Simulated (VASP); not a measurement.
# ScAl3 (Pm-3m) in VASP: single point with PBE

Aim: the single point of ScAl3 with PBE.

All numbers are computed with VASP 6.6.1; they aren't measurements. Logs are shortened: lines on timing, memory, paths and dates and some standing lists are left out, and cuts for length are marked.

### Step 1. The cell of the first run

The structure is cubic, space group Pm-3m (No. 221). The conventional cell has a = 4.088 Å, b = 4.088 Å, c = 4.088 Å, α = 90.00°, β = 90.00°, γ = 90.00°. Within 3.8 Å of Sc (site symmetry m-3m) lie 12 Al at 2.89 Å. Al (site symmetry 4/mmm) has 4 Sc at 2.89 Å and 8 Al at 2.89 Å within 3.8 Å.

### Step 2. Single point, PBE

INCAR reads:

```
SYSTEM = ScAl3
PREC     = Accurate       ! precision mode
ENCUT    = 500            ! plane-wave cutoff, eV
EDIFF    = 1E-6           ! SCF threshold, eV
ISMEAR   = -1             ! smearing method
SIGMA    = 0.05           ! smearing width, eV
LREAL    = .False.        ! projectors in reciprocal space
LASPH    = .True.         ! aspherical terms in the spheres
NELM     = 120            ! most SCF steps
ALGO     = Normal         ! electronic algorithm
ISIF     = 2              ! what is computed and relaxed
LWAVE    = .False.        ! write WAVECAR
LCHARG   = .False.        ! write CHGCAR
GGA      = PE             ! functional
NBANDS   = 18             ! bands
GGA_COMPAT= .False.
```

KPOINTS reads:

```
Automatic mesh
0
Gamma
  6 6 6
  0 0 0
```

POSCAR reads:

```
ScAl3
1.0
    4.0878065700      0.0000000000      0.0000000000
    0.0000000000      4.0878065700      0.0000000000
    0.0000000000      0.0000000000      4.0878065700
Sc Al
1 3
Direct
    0.0000000000      0.0000000000      0.0000000000
    0.4999999988      0.0000000000      0.4999999988
    0.0000000000      0.4999999988      0.4999999988
    0.4999999988      0.4999999988      0.0000000000
```

Potentials or basis: VASP PAW PBE potentials, release 64 (Sc_sv, Al).

Launch:

```sh
> cat potpaw_PBE.64/Sc_sv/POTCAR potpaw_PBE.64/Al/POTCAR > POTCAR
> mpirun -np 1 vasp_std > vasp.out
```

OUTCAR:

```text
SYSTEM = ScAl3
   PREC = Accurate
   ENCUT = 500
   EDIFF = 1E-6
   ISMEAR = -1
   LREAL = .False.
   LASPH = .True.
   NELM = 120
   ISIF = 2
   GGA = PE

 ion  position               nearest neighbor table
   1  0.000  0.000  0.000-   2 2.89   3 2.89   4 2.89   2 2.89   3 2.89   3 2.89   4 2.89   2 2.89
                             4 2.89   3 2.89   2 2.89   4 2.89
   2  0.500  0.000  0.500-   1 2.89   3 2.89   4 2.89   4 2.89   1 2.89   3 2.89   1 2.89   3 2.89
                             4 2.89   4 2.89   3 2.89   1 2.89
   3  0.000  0.500  0.500-   1 2.89   2 2.89   4 2.89   4 2.89   1 2.89   2 2.89   1 2.89   2 2.89
                             4 2.89   4 2.89   1 2.89   2 2.89
   4  0.500  0.500  0.000-   1 2.89   2 2.89   3 2.89   2 2.89   1 2.89   3 2.89   1 2.89   2 2.89
                             3 2.89   2 2.89   1 2.89   3 2.89

  LATTYP: Found a simple cubic cell.
 ALAT       =     4.0878065700

  Lattice vectors:

 A1 = (   4.0878065700,   0.0000000000,   0.0000000000)
 A2 = (   0.0000000000,   4.0878065700,   0.0000000000)
 A3 = (   0.0000000000,   0.0000000000,   4.0878065700)

Analysis of symmetry for initial positions (statically):
=====================================================================
 Subroutine PRICEL returns:
 Original cell was already a primitive cell.

 Routine SETGRP: Setting up the symmetry group for a
 simple cubic supercell.

 Subroutine GETGRP returns: Found 48 space group operations
 (whereof 48 operations were pure point group operations)
 out of a pool of 48 trial point group operations.

The static configuration has the point symmetry O_h .

Analysis of symmetry for dynamics (positions and initial velocities):
=====================================================================
 Subroutine PRICEL returns:
 Original cell was already a primitive cell.

 Routine SETGRP: Setting up the symmetry group for a
 simple cubic supercell.

 Subroutine GETGRP returns: Found 48 space group operations
 (whereof 48 operations were pure point group operations)
 out of a pool of 48 trial point group operations.

The dynamic configuration has the point symmetry O_h .

 Subroutine INISYM returns: Found 48 space group operations
 (whereof 48 operations are pure point group operations),
 and found     1 'primitive' translations

----------------------------------------------------------------------------------------

                                     Primitive cell

  volume of cell :      68.3079

  direct lattice vectors                    reciprocal lattice vectors
     4.087806570  0.000000000  0.000000000     0.244629970  0.000000000  0.000000000
     0.000000000  4.087806570  0.000000000     0.000000000  0.244629970  0.000000000
     0.000000000  0.000000000  4.087806570     0.000000000  0.000000000  0.244629970

  length of vectors
     4.087806570  4.087806570  4.087806570     0.244629970  0.244629970  0.244629970

  position of ions in fractional coordinates (direct lattice)
     0.000000000  0.000000000  0.000000000
     0.499999999  0.000000000  0.499999999
     0.000000000  0.499999999  0.499999999
     0.499999999  0.499999999  0.000000000

  ion indices of the primitive-cell ions
   primitive index   ion index
                 1           1
                 2           2
                 3           3
                 4           4

----------------------------------------------------------------------------------------

 KPOINTS: Automatic mesh

Automatic generation of k-mesh.
 Grid dimensions read from file:
 generate k-points for:    6    6    6

 Generating k-lattice:

  Cartesian coordinates                     Fractional coordinates (reciprocal lattice)
     0.040771662  0.000000000  0.000000000     0.166666667  0.000000000  0.000000000
     0.000000000  0.040771662  0.000000000     0.000000000  0.166666667  0.000000000
     0.000000000  0.000000000  0.040771662     0.000000000  0.000000000  0.166666667

  Length of vectors
     0.040771662  0.040771662  0.040771662

  Shift w.r.t. Gamma in fractional coordinates (k-lattice)
     0.000000000  0.000000000  0.000000000

 Subroutine IBZKPT returns following result:
 ===========================================

 Found     20 irreducible k-points:

 Following reciprocal coordinates:
            Coordinates               Weight
  0.000000  0.000000  0.000000      1.000000
  0.166667  0.000000  0.000000      6.000000
  0.333333  0.000000  0.000000      6.000000
  0.500000  0.000000  0.000000      3.000000
  0.166667  0.166667  0.000000     12.000000
  0.333333  0.166667  0.000000     24.000000
[... 12 lines left out ...]
  0.500000  0.500000  0.333333      6.000000
  0.500000  0.500000  0.500000      1.000000
   k-points           NKPTS =     20   k-points in BZ     NKDIM =     20   number of bands    NBANDS=     18
   number of dos      NEDOS =    301   number of ions     NIONS =      4
   total plane-waves  NPLWV =  27000
   dimension x,y,z NGX =    30 NGY =   30 NGZ =   30
   dimension x,y,z NGXF=    60 NGYF=   60 NGZF=   60
   ions per type =               1   3
   NGX,Y,Z   is equivalent  to a cutoff of  12.20, 12.20, 12.20 a.u.
   NGXF,Y,Z  is equivalent  to a cutoff of  24.40, 24.40, 24.40 a.u.
 SYSTEM =  ScAl3
   PREC   = accura    normal or accurate (medium, high low for compatibility)
   ISTART =      0    job   : 0-new  1-cont  2-samecut
   ICHARG =      2    charge: 1-file 2-atom 10-const
   ISPIN  =      1    spin polarized calculation?
   LNONCOLLINEAR =      F non collinear calculations
   LSORBIT =      F    spin-orbit coupling
   LASPH  =      T    aspherical Exc in radial PAW
   ENCUT  =  500.0 eV  36.75 Ry    6.06 a.u.   7.45  7.45  7.45*2*pi/ulx,y,z
   NELM   =    120;   NELMIN=  2; NELMDL= -5     # of ELM steps
   EDIFF  = 0.1E-05   stopping-criterion for ELM
   LREAL  =      F    real-space projection
   EDIFFG = 0.1E-04   stopping-criterion for IOM
   NSW    =      0    number of steps for IOM
   IBRION =     -1    ionic relax: 0-MD 1-quasi-New 2-CG
   NFREE  =      0    steps in history (QN), initial steepest desc. (CG)
   ISIF   =      2    stress and relaxation
   ISYM   =      2    0-nonsym 1-usesym 2-fastsym
   POTIM  = 0.5000    time-step for ionic-motion
   TEBEG  =    0.0;   TEEND  =   0.0 temperature during run
   PSTRESS=    0.0 pullay stress
   NELECT =      20.0000    total number of electrons
   NUPDOWN=      -1.0000    fix difference up-down
   EMIN   =  10.00;   EMAX   =-10.00  energy-range for DOS
   EFERMI =   0.00;   METHOD = LEGACY
   ISMEAR =    -1;   SIGMA  =   0.05  broadening in eV -4-tet -1-fermi 0-gaus
   EFERMI_NEDOS =   21; number of points for ismear=-14 and -15
   IALGO  =     38    algorithm
   IMIX   =      4    mixing-type and parameters
     AMIX     =   0.40;   BMIX     =  1.00
     AMIX_MAG =   1.60;   BMIX_MAG =  1.00
  volume/ion in A,a.u.               =      17.08       115.24
  Fermi-wavevector in a.u.,A,eV,Ry     =   1.087079  2.054282 16.078563  1.181741
  Thomas-Fermi vector in A             =   2.223230
   LORBIT       =      0    0 simple, 1 ext, 2 COOP (PROOUT), +10 PAW based schemes
   GGA     = PE    functional components
   LHFCALC =     F    Hartree Fock is set to
   AEXX    =    0.0000 exact exchange contribution
   IVDW    =     0    specifies the selected vdW correction
   LEPSILON=     F    determine dielectric tensor
   LRPA    =     F    only Hartree local field effects (RPA)
 non-spin polarized calculation
  energy-cutoff  :      500.00
  volume of cell :       68.31
 maximum number of plane-waves:      1755
 NGX is ok and might be reduce to    30

 number of electron      19.9999996 magnetization

 Free energy of the ion-electron system (eV)
  ---------------------------------------------------
  ext. energy  EPLUGINS =         0.00000000
  ---------------------------------------------------
  free energy    TOTEN  =       -19.28923865 eV

  energy without entropy =      -19.27278814  energy(sigma->0) =      -19.28101339

 E-fermi :   7.3967     XC(G=0): -10.4165

 val. band max:        7.3949508082   @ k =   0.1667   0.1667   0.0000
 cond. band min:       7.5206428348   @ k =   0.3333   0.1667   0.0000
 fundamental gap:      0.1256920266
 Fermi energy:         7.3966564252

 k-point     1 :       0.0000    0.0000    0.0000
  band No.  band energies     occupation
      1     -41.6984      2.00000
      2     -20.4022      2.00000
      3     -20.4022      2.00000
      4     -20.4022      2.00000
      5      -2.7560      2.00000
      6       4.6498      2.00000
[... 10 lines left out ...]
     17      12.5691      0.00000
     18      12.5691      0.00000

 k-point     2 :       0.1667    0.0000    0.0000
  band No.  band energies     occupation
      1     -41.6980      2.00000
      2     -20.4103      2.00000
      3     -20.4016      2.00000
      4     -20.4016      2.00000
      5      -2.5008      2.00000
      6       3.1092      2.00000
[... 10 lines left out ...]
     17      12.6147      0.00000
     18      12.6147      0.00000

 k-point     3 :       0.3333    0.0000    0.0000
  band No.  band energies     occupation
      1     -41.6974      2.00000
      2     -20.4265      2.00000
      3     -20.4003      2.00000
      4     -20.4003      2.00000
      5      -1.7609      2.00000
      6       1.2239      2.00000
[... 10 lines left out ...]
     17      11.7764      0.00000
     18      12.8891      0.00000

 k-point     4 :       0.5000    0.0000    0.0000
  band No.  band energies     occupation
      1     -41.6971      2.00000
      2     -20.4346      2.00000
      3     -20.3997      2.00000
      4     -20.3997      2.00000
      5      -0.8829      2.00000
      6      -0.0564      2.00000
[... 291 lines left out ...]
      4     -20.4192      2.00000
      5       0.7384      2.00000
      6       1.6937      2.00000
[... 10 lines left out ...]
     17      11.6885      0.00000
     18      14.5320      0.00000

 k-point    19 :       0.5000    0.5000    0.3333
  band No.  band energies     occupation
      1     -41.6950      2.00000
      2     -20.4268      2.00000
      3     -20.4268      2.00000
      4     -20.4186      2.00000
      5       1.4646      2.00000
      6       2.1715      2.00000
[... 10 lines left out ...]
     17      11.3298      0.00000
     18      15.9573      0.00000

 k-point    20 :       0.5000    0.5000    0.5000
  band No.  band energies     occupation
      1     -41.6947      2.00000
      2     -20.4258      2.00000
      3     -20.4258      2.00000
      4     -20.4258      2.00000
      5       2.4755      2.00000
      6       2.4755      2.00000
[... 10 lines left out ...]
     17      11.3117      0.00000
     18      18.1955      0.00000

------------------------ aborting loop because EDIFF is reached ----------------------------------------

  FORCE on cell =-STRESS in cart. coord.  units (eV):
  Direction    XX          YY          ZZ          XY          YZ          ZX
  --------------------------------------------------------------------------------------
  -------------------------------------------------------------------------------------
  Total        0.4761848      0.4761848      0.4761848      0.0000000     -0.0000000     -0.0000000
  in kB       11.1690199     11.1690199     11.1690199      0.0000000     -0.0000000     -0.0000000
  external PRESSURE =      11.1690199 kB  Pullay stress =       0.0000000 kB

 VOLUME and BASIS-vectors are now :
 -----------------------------------------------------------------------------
  energy-cutoff  :      500.00
  volume of cell :       68.31
      direct lattice vectors                 reciprocal lattice vectors
     4.087806570  0.000000000  0.000000000     0.244629970  0.000000000  0.000000000
     0.000000000  4.087806570  0.000000000     0.000000000  0.244629970  0.000000000
     0.000000000  0.000000000  4.087806570     0.000000000  0.000000000  0.244629970

 POSITION                                       TOTAL-FORCE (eV/Angst)
 -----------------------------------------------------------------------------------
      0.00000      0.00000      0.00000         0.000000      0.000000      0.000000
      2.04390      0.00000      2.04390         0.000000      0.000000      0.000000
      0.00000      2.04390      2.04390         0.000000      0.000000      0.000000
      2.04390      2.04390      0.00000         0.000000      0.000000      0.000000
 -----------------------------------------------------------------------------------
    total drift:                               -0.000001     -0.000001     -0.000001

  FREE ENERGIE OF THE ION-ELECTRON SYSTEM (eV)
  ---------------------------------------------------
  free  energy   TOTEN  =       -19.2892386450 eV

  energy  without entropy=      -19.2727881386  energy(sigma->0) =      -19.28101339
```

It took 19 s on 1 thread of Intel Xeon 8481C, shared host; peak memory 0.18 GiB.

Results:

```yaml
Free_energy: -19.2892 eV
Pressure: 1.1 GPa
Band_gap_on_the_k_mesh: zero (bands 10 and 11 overlap by 3.83 eV)
```

The gap in the log of VASP goes by the Fermi energy; the results here count the filled bands.